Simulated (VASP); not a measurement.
# HfB (P6_3mc) in VASP: relaxation of cell and atoms with PBE

Aim: the relaxation of cell and atoms of HfB with PBE.

All numbers are computed with VASP 6.6.1; they aren't measurements. Logs are shortened: lines on timing, memory, paths and dates and some standing lists are left out, and cuts for length are marked.

### 1 The cell of the first run

It takes space group P6_3mc (No. 186, hexagonal). The conventional cell has a = 3.490 Å, b = 3.490 Å, c = 5.699 Å, α = 90.00°, β = 90.00°, γ = 120.00°. Within 2.8 Å of Hf (site symmetry 3m) lie 4 B at 2.14 Å. B (site symmetry 3m) has 4 Hf at 2.14 Å within 2.8 Å.

### 2 Relaxation of cell and atoms, PBE

Contents of INCAR:

```
PREC = Accurate ; ENCUT = 500
EDIFF = 1E-7 ; ISMEAR = -1
SIGMA = 0.1 ; LREAL = F
LASPH = T ; NELM = 120
ALGO = Normal ; ISIF = 3
LWAVE = F ; LCHARG = F
GGA = PE ; IBRION = 2
NSW = 80 ; EDIFFG = -0.03
GGA_COMPAT = F ; NELMIN = 4
```

Contents of KPOINTS:

```
Automatic mesh
0
Gamma
  7 7 4
```

Contents of POSCAR:

```
HfB
1.0
    3.4900000000      0.0000000000      0.0000000000
   -1.7450000000      3.0224286592      0.0000000000
    0.0000000000      0.0000000000      5.6991700000
Hf B
2 2
Direct
    0.3333333333      0.6666666667      0.0000000000
    0.6666666667      0.3333333333      0.5000000000
    0.3333333333      0.6666666667      0.3750000000
    0.6666666667      0.3333333333      0.8750000000
```

Potentials or basis: VASP PAW PBE potentials, release 64 (Hf_pv, B).

Launch:

```sh
$ cat potpaw_PBE.64/Hf_pv/POTCAR potpaw_PBE.64/B/POTCAR > POTCAR
$ mpirun -np 1 vasp_std > vasp.out
```

OUTCAR:

```text
PREC = Accurate
   ENCUT = 500
   EDIFF = 1E-7
   ISMEAR = -1
   LREAL = F
   LASPH = T
   NELM = 120
   ISIF = 3
   GGA = PE
   IBRION = 2
   NSW = 80
   EDIFFG = -0.03
   NELMIN = 4

 ion  position               nearest neighbor table
   1  0.333  0.667  0.000-   4 2.14   4 2.14   4 2.14   3 2.14   2 3.49   2 3.49   2 3.49   2 3.49
                             2 3.49   2 3.49
   2  0.667  0.333  0.500-   3 2.14   3 2.14   3 2.14   4 2.14   1 3.49   1 3.49   1 3.49   1 3.49
                             1 3.49   1 3.49
   3  0.333  0.667  0.375-   2 2.14   2 2.14   2 2.14   1 2.14
   4  0.667  0.333  0.875-   1 2.14   1 2.14   1 2.14   2 2.14

  LATTYP: Found a hexagonal cell.
 ALAT       =     3.4900000000
 C/A-ratio  =     1.6330000000

  Lattice vectors:

 A1 = (   3.4900000000,   0.0000000000,   0.0000000000)
 A2 = (  -1.7450000000,   3.0224286592,   0.0000000000)
 A3 = (   0.0000000000,   0.0000000000,   5.6991700000)

Analysis of symmetry for initial positions (statically):
=====================================================================
 Subroutine PRICEL returns:
 Original cell was already a primitive cell.

 Routine SETGRP: Setting up the symmetry group for a
 hexagonal supercell.

 Subroutine GETGRP returns: Found 12 space group operations
 (whereof  6 operations were pure point group operations)
 out of a pool of 24 trial point group operations.

The static configuration has the point symmetry C_3v.
 The point group associated with its full space group is C_6v.

Analysis of symmetry for dynamics (positions and initial velocities):
=====================================================================
 Subroutine PRICEL returns:
 Original cell was already a primitive cell.

 Routine SETGRP: Setting up the symmetry group for a
 hexagonal supercell.

 Subroutine GETGRP returns: Found 12 space group operations
 (whereof  6 operations were pure point group operations)
 out of a pool of 24 trial point group operations.

The dynamic configuration has the point symmetry C_3v.
 The point group associated with its full space group is C_6v.

 Subroutine INISYM returns: Found 12 space group operations
 (whereof  6 operations are pure point group operations),
 and found     1 'primitive' translations

----------------------------------------------------------------------------------------

                                     Primitive cell

[... 109 lines left out ...]
   EFERMI_NEDOS =   21; number of points for ismear=-14 and -15
   IALGO  =     38    algorithm
   IMIX   =      4    mixing-type and parameters
     AMIX     =   0.40;   BMIX     =  1.00
     AMIX_MAG =   1.60;   BMIX_MAG =  1.00
  volume/ion in A,a.u.               =      15.03       101.42
  Fermi-wavevector in a.u.,A,eV,Ry     =   1.238041  2.339558 20.854258  1.532745
  Thomas-Fermi vector in A             =   2.372583
   LORBIT       =      0    0 simple, 1 ext, 2 COOP (PROOUT), +10 PAW based schemes
   GGA     = PE    functional components
   LHFCALC =     F    Hartree Fock is set to
   AEXX    =    0.0000 exact exchange contribution
   IVDW    =     0    specifies the selected vdW correction
   LEPSILON=     F    determine dielectric tensor
   LRPA    =     F    only Hartree local field effects (RPA)
 conjugate gradient relaxation of ions
 non-spin polarized calculation
  energy-cutoff  :      500.00
  volume of cell :       60.12
 maximum number of plane-waves:      1542
 NGX is ok and might be reduce to    28

--------------------------------------- Ionic step        1  -------------------------------------------

 number of electron      26.0000006 magnetization

 Free energy of the ion-electron system (eV)
  ---------------------------------------------------
  ext. energy  EPLUGINS =         0.00000000
  ---------------------------------------------------
  free energy    TOTEN  =       -30.45516311 eV

  energy without entropy =      -30.37692038  energy(sigma->0) =      -30.41604174

------------------------ aborting loop because EDIFF is reached ----------------------------------------

  FORCE on cell =-STRESS in cart. coord.  units (eV):
  Direction    XX          YY          ZZ          XY          YZ          ZX
  --------------------------------------------------------------------------------------
  -------------------------------------------------------------------------------------
  Total       10.8187675     10.8187675      8.3182205     -0.0000000      0.0000000     -0.0000000
  in kB      288.3336127    288.3336127    221.6909239     -0.0000000      0.0000000     -0.0000000
  external PRESSURE =     266.1193831 kB  Pullay stress =       0.0000000 kB
[... 25 lines left out ...]
--------------------------------------- Ionic step        2  -------------------------------------------

 number of electron      26.0000001 magnetization

 E-fermi :   1.8417     XC(G=0):  -9.6748

 val. band max:        1.8209490354   @ k =   0.4286   0.0000   0.2500
 cond. band min:       1.8642020606   @ k =   0.2857   0.0000   0.2500
 fundamental gap:      0.0432530252
 Fermi energy:         1.8416555987

 k-point     1 :       0.0000    0.0000    0.0000
  band No.  band energies     occupation
      1     -28.6226      2.00000
      2     -28.5320      2.00000
      3     -28.5320      2.00000
      4     -28.5204      2.00000
      5     -28.5143      2.00000
      6     -28.5143      2.00000
[... 538 lines left out ...]
  FREE ENERGIE OF THE ION-ELECTRON SYSTEM (eV)
  ---------------------------------------------------
  free  energy   TOTEN  =       -31.3477108093 eV

  energy  without entropy=      -31.2469554113  energy(sigma->0) =      -31.29733311

[... ionic steps 4 to 26 ...]

--------------------------------------- Ionic step       27  -------------------------------------------

 number of electron      26.0000001 magnetization

------------------------ aborting loop because EDIFF is reached ----------------------------------------
[... 71 lines left out ...]
--------------------------------------- Ionic step       29  -------------------------------------------

 number of electron      26.0000001 magnetization

 Free energy of the ion-electron system (eV)
  ---------------------------------------------------
  ext. energy  EPLUGINS =         0.00000000
  ---------------------------------------------------
  free energy    TOTEN  =       -32.66906778 eV

  energy without entropy =      -32.50075387  energy(sigma->0) =      -32.58491083

 E-fermi :   2.7513     XC(G=0): -10.5120

 val. band max:        2.7417855417   @ k =   0.4286   0.1429   0.2500
 cond. band min:       2.7808785319   @ k =   0.1429   0.1429   0.0000
 fundamental gap:      0.0390929902
 Fermi energy:         2.7512538777

 k-point     1 :       0.0000    0.0000    0.0000
  band No.  band energies     occupation
      1     -26.9572      2.00000
      2     -26.8951      2.00000
      3     -26.8951      2.00000
      4     -26.7582      2.00000
      5     -26.7582      2.00000
      6     -26.6014      2.00000
[... 500 lines left out ...]
  FREE ENERGIE OF THE ION-ELECTRON SYSTEM (eV)
  ---------------------------------------------------
  free  energy   TOTEN  =       -32.6690677806 eV

  energy  without entropy=      -32.5007538697  energy(sigma->0) =      -32.58491083

 reached required accuracy - stopping structural energy minimisation
```

CONTCAR:

```text
HfB
   1.00000000000000
     4.0880121975906167    0.0000000000000000   -0.0000000000000000
    -2.0440060987953084    3.5403224140825413    0.0000000000000000
    -0.0000000000000000    0.0000000000000000    4.7755184052700042
  Hf              B
     2     2
Direct
     0.3333333332999970    0.6666666667000030    0.9374648452798695
     0.6666666667000030    0.3333333332999970    0.4374648452798697
     0.3333333332999970    0.6666666667000030    0.4375351547201303
     0.6666666667000030    0.3333333332999970    0.9375351547201305

  0.00000000E+00  0.00000000E+00  0.00000000E+00
  0.00000000E+00  0.00000000E+00  0.00000000E+00
  0.00000000E+00  0.00000000E+00  0.00000000E+00
  0.00000000E+00  0.00000000E+00  0.00000000E+00
```

It took 6.1 min on 1 thread of Intel Xeon (Emerald Rapids), shared host; peak memory 0.2 GiB.

Results:

```yaml
Free_energy: -32.6691 eV
Relaxed_volume: 17.28 Å³/atom
Relaxed_cell: a = 4.088 Å, b = 4.088 Å, c = 4.776 Å, α = 90.00°, β = 90.00°, γ = 120.00°
Space_group_after_relaxing_to_0.1_Å: P6_3/mmc (No. 194)
Energy_gained_by_relaxing: 553.5 meV/atom
Ionic_steps: 29
Pressure_after_relaxing: 0.0 GPa
Band_gap_on_the_k_mesh: zero (bands 13 and 14 overlap by 1.69 eV)
```

Forces on the atoms (eV/Å):
```
Hf   0.000  0.000  0.003
Hf   0.000  0.000  0.003
B    0.000  0.000 -0.003
B    0.000  0.000 -0.003
```

Stress tensor (GPa, compression positive):
```
 0.13  0.00  0.00
 0.00  0.13  0.00
 0.00  0.00 -0.18
```

The path:
```csv
step,energy change (eV),largest force (eV/Å),pressure (GPa),volume (Å³)
1,0.0000,0.6265,26.61,60.12
2,-0.3198,0.0513,-13.20,84.54
3,-0.8925,0.2566,-0.91,72.28
4,-0.8928,0.2622,-0.53,72.02
5,-0.9632,0.5367,-0.68,71.93
6,-1.1272,1.5725,-0.16,71.36
7,-0.9054,4.3647,7.53,68.74
8,-1.1038,2.8871,2.48,70.42
9,-1.1097,2.8945,2.47,70.42
10,-1.1272,2.9174,2.45,70.43
11,-1.1612,2.9657,2.43,70.44
12,-1.2250,3.0587,2.47,70.42
13,-1.3235,3.1809,2.90,70.26
14,-1.1083,3.1017,7.47,69.41
15,-1.2884,3.3520,3.62,70.11
16,-1.2649,3.3292,4.78,69.84
17,-1.4074,2.8035,3.95,70.12
18,-1.5745,1.2006,2.96,70.93
19,-1.7137,1.0665,1.56,71.13
20,-1.9948,0.7518,-1.49,71.68
21,-2.1303,0.3513,-5.44,72.50
22,-2.1395,0.4152,-4.76,72.36
23,-2.1734,0.3594,-3.30,71.29
24,-2.2063,0.2391,0.00,69.14
25,-2.2068,0.2201,0.54,68.82
26,-2.2098,0.1667,0.39,68.90
27,-2.2137,0.0069,-0.05,69.14
28,-2.2137,0.0008,-0.07,69.14
29,-2.2139,0.0026,0.02,69.12
```

Final structure:
```yaml
crystal:
  lattice:
    - [4.08801, 0.00000, 0.00000]
    - [-2.04401, 3.54032, 0.00000]
    - [0.00000, 0.00000, 4.77552]
  atoms:
    - { symbol: Hf, position: [0.33333, 0.66667, 0.93746] }
    - { symbol: Hf, position: [0.66667, 0.33333, 0.43746] }
    - { symbol: B, position: [0.33333, 0.66667, 0.43754] }
    - { symbol: B, position: [0.66667, 0.33333, 0.93754] }
```

Caveat: a cell axis changed by over 15 % at a fixed basis, so the end point is rough; spin-orbit coupling is left out, which moves the levels of the heavy elements.

The gap in the log of VASP goes by the Fermi energy; the results here count the filled bands.